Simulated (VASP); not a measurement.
# Pd (R-3m) in VASP: a series of runs, part 2 of 2

VASP 6.6.1.

### 3 Electric field gradients, r2SCAN (shortest bond scaled by 0.58)

Contents of POSCAR:

```
Pd
1.0
    0.0000000000      2.6784289448      2.6784289448
    2.6784289448      0.0000000000      2.6784289448
    2.6784289448      2.6784289448      0.0000000000
Pd
2
Direct
   -0.2825000000     -0.0725000000     -0.0725000000
    0.2825000000      0.0725000000      0.0725000000
```

Contents of INCAR.step1:

```
PREC     = Accurate       # precision mode
ENCUT    = 510            # plane-wave cutoff, eV
ISMEAR   = -1             # smearing method
SIGMA    = 0.05           # smearing width, eV
LREAL    = False          # projectors in reciprocal space
LASPH    = True           # aspherical terms in the spheres
NELM     = 120            # most SCF steps
NBANDS   = 25             # bands
GGA      = PE             # functional
ALGO     = Normal         # electronic algorithm
EDIFF    = 1E-5           # SCF threshold, eV
LWAVE    = True           # write WAVECAR
LCHARG   = False          # write CHGCAR
GGA_COMPAT= False
```

Contents of INCAR.step2:

```
PREC     = Accurate       # precision mode
ENCUT    = 510            # plane-wave cutoff, eV
EDIFF    = 1E-8           # SCF threshold, eV
ISMEAR   = -1             # smearing method
SIGMA    = 0.05           # smearing width, eV
LREAL    = False          # projectors in reciprocal space
LASPH    = True           # aspherical terms in the spheres
NELM     = 120            # most SCF steps
ALGO     = Normal         # electronic algorithm
ISIF     = 2              # what is computed and relaxed
LWAVE    = False          # write WAVECAR
LCHARG   = False          # write CHGCAR
METAGGA  = R2SCAN         # meta-GGA
LMIXTAU  = True         
LEFG     = True         
NBANDS   = 25             # bands
ISTART   = 1            
GGA_COMPAT= False
```

Contents of KPOINTS:

```
regular mesh
0
Gamma
  10 10 10
```

Potentials or basis: VASP PAW PBE potentials, release 64 (Pd_sv_GW).

Run with:

```bash
$ cat potpaw_PBE.64/Pd_sv_GW/POTCAR > POTCAR
$ cp INCAR.step1 INCAR
$ mpirun -np 1 vasp_std > vasp.out
$ cp INCAR.step2 INCAR
$ mpirun -np 1 vasp_std > vasp.out
```

OUTCAR:

```text
PREC = Accurate
   ENCUT = 510
   EDIFF = 1E-8
   ISMEAR = -1
   LREAL = False
   LASPH = True
   NELM = 120
   ISIF = 2
   METAGGA = R2SCAN
   ISTART = 1

 ion  position               nearest neighbor table
   1  0.718  0.928  0.928-   2 1.35
   2  0.282  0.072  0.072-   1 1.35

  LATTYP: Found a face centered cubic cell.
 ALAT       =     5.3568578896

  Lattice vectors:

 A1 = (   0.0000000000,   2.6784289448,   2.6784289448)
 A2 = (   2.6784289448,   0.0000000000,   2.6784289448)
 A3 = (   2.6784289448,   2.6784289448,   0.0000000000)

Analysis of symmetry for initial positions (statically):
[... 883 lines left out ...]
  free  energy   TOTEN  =         7.7225607627 eV

  energy  without entropy=        7.7336502637  energy(sigma->0) =        7.72810551

 Electric field gradients (V/A^2)
---------------------------------------------------------------------
 ion       V_xx      V_yy      V_zz      V_xy      V_xz      V_yz
---------------------------------------------------------------------
   1      -0.001     0.001     0.001  -284.811  -284.811   284.804
   2      -0.001     0.001     0.001  -284.811  -284.811   284.804
---------------------------------------------------------------------

 Electric field gradients after diagonalization (V/A^2)
 (convention: |V_zz| > |V_xx| > |V_yy|)
----------------------------------------------------------------------
 ion       V_xx      V_yy      V_zz     asymmetry (V_yy - V_xx)/ V_zz
----------------------------------------------------------------------
   1    -284.814  -284.804   569.618       0.000
   2    -284.814  -284.804   569.618       0.000
----------------------------------------------------------------------

           NMR quadrupolar parameters

 Cq : quadrupolar parameter    Cq=e*Q*V_zz/h
 eta: asymmetry parameters     (V_yy - V_xx)/ V_zz
 Q  : nuclear electric quadrupole moment in mb (millibarn)
----------------------------------------------------------------------
 ion       Cq(MHz)       eta       Q (mb)
----------------------------------------------------------------------
   1       1.377       0.000       1.000
   2       1.377       0.000       1.000
----------------------------------------------------------------------
```

OUTCAR.step1:

```text
PREC = Accurate
   ENCUT = 510
   ISMEAR = -1
   LREAL = False
   LASPH = True
[... 894 lines left out ...]
      4.96849      4.40602      4.40602      -127.133624    127.133624    127.133624
      0.38837      0.95084      0.95084       127.133624   -127.133624   -127.133624
 -----------------------------------------------------------------------------------
    total drift:                               -0.000000     -0.000000     -0.000000

  FREE ENERGIE OF THE ION-ELECTRON SYSTEM (eV)
  ---------------------------------------------------
  free  energy   TOTEN  =        43.2591851238 eV

  energy  without entropy=       43.2721099109  energy(sigma->0) =       43.26564752
```

OSZICAR.step1:

```text
N       E                     dE             d eps       ncg     rms          rms(c)
DAV:   1     0.883337771916E+03    0.88334E+03   -0.22674E+04  6076   0.185E+03
DAV:   2     0.117742120431E+03   -0.76560E+03   -0.72390E+03  5800   0.935E+02
DAV:   3     0.407697373936E+02   -0.76972E+02   -0.75665E+02  9489   0.304E+02
DAV:   4     0.383201036239E+02   -0.24496E+01   -0.24426E+01  7991   0.717E+01
DAV:   5     0.381733080788E+02   -0.14680E+00   -0.14677E+00 10367   0.166E+01    0.189E+02
DAV:   6     0.426863993917E+02    0.45131E+01   -0.17579E+01  9648   0.566E+01    0.109E+02
DAV:   7     0.432150512708E+02    0.52865E+00   -0.18622E+00  7757   0.358E+01    0.266E+01
DAV:   8     0.432456720572E+02    0.30621E-01   -0.50895E-01 10568   0.832E+00    0.238E+00
DAV:   9     0.432570346332E+02    0.11363E-01   -0.17973E-02  9615   0.260E+00    0.710E-01
DAV:  10     0.432591939230E+02    0.21593E-02   -0.71549E-03 11535   0.173E+00    0.115E-01
DAV:  11     0.432591837699E+02   -0.10153E-04   -0.74931E-04  9806   0.507E-01    0.121E-01
DAV:  12     0.432591851238E+02    0.13540E-05   -0.53732E-05  7063   0.132E-01
   1 F= 0.43259185E+02 E0= 0.43265648E+02  d E =-.129248E-01
```

It took 11 min on 1 thread of Intel Xeon Platinum 8375C at 2.90GHz (Ice Lake), shared host; peak memory 0.24 GiB.

What came out:

```
Free energy                             : 7.7226 eV
Pressure                                : 403.0 GPa
Largest force                           : 220.386 eV/Å
Band gap on the k mesh                  : zero (bands 18 and 19 overlap by 1.51 eV)
Largest electric field gradient by atom : Pd +569.6 V/Å²
```

Forces on the atoms (eV/Å):
```
Pd  -127.240  127.240  127.240
Pd   127.240 -127.240 -127.240
```

Levels at points of the mesh, in eV from the Fermi level:
```tsv
k point	band 16	band 17	band 18	band 19	band 20	band 21
(0.00, 0.00, 0.00)	-5.12	-1.80	-1.80	-0.80	8.43	9.01
(0.50, 0.00, 0.00)	-4.62	-0.93	0.28	0.28	3.26	6.80
(0.00, 0.50, 0.00)	-4.03	-3.37	-2.56	0.56	1.05	6.80
(0.50, 0.50, 0.00)	-3.95	-2.18	0.71	0.76	2.01	2.69
```

Electric field gradients, principal values (V/Å²):
```csv
atom,least,middle,greatest (by size)
1 Pd,-284.804,-284.814,569.618
2 Pd,-284.804,-284.814,569.618
```

Caveat: the cell differs from its parent crystal (shortest bond scaled by 0.58); atoms lie so close that the PAW spheres overlap strongly, which falsifies energies and pressures; the cell stands under pressure; without QUAD_EFG the Cq values of the log hold for a quadrupole moment of 1 mb, not for the nuclei; the PAW data sets were made with another functional, which shifts forces and pressure a little.
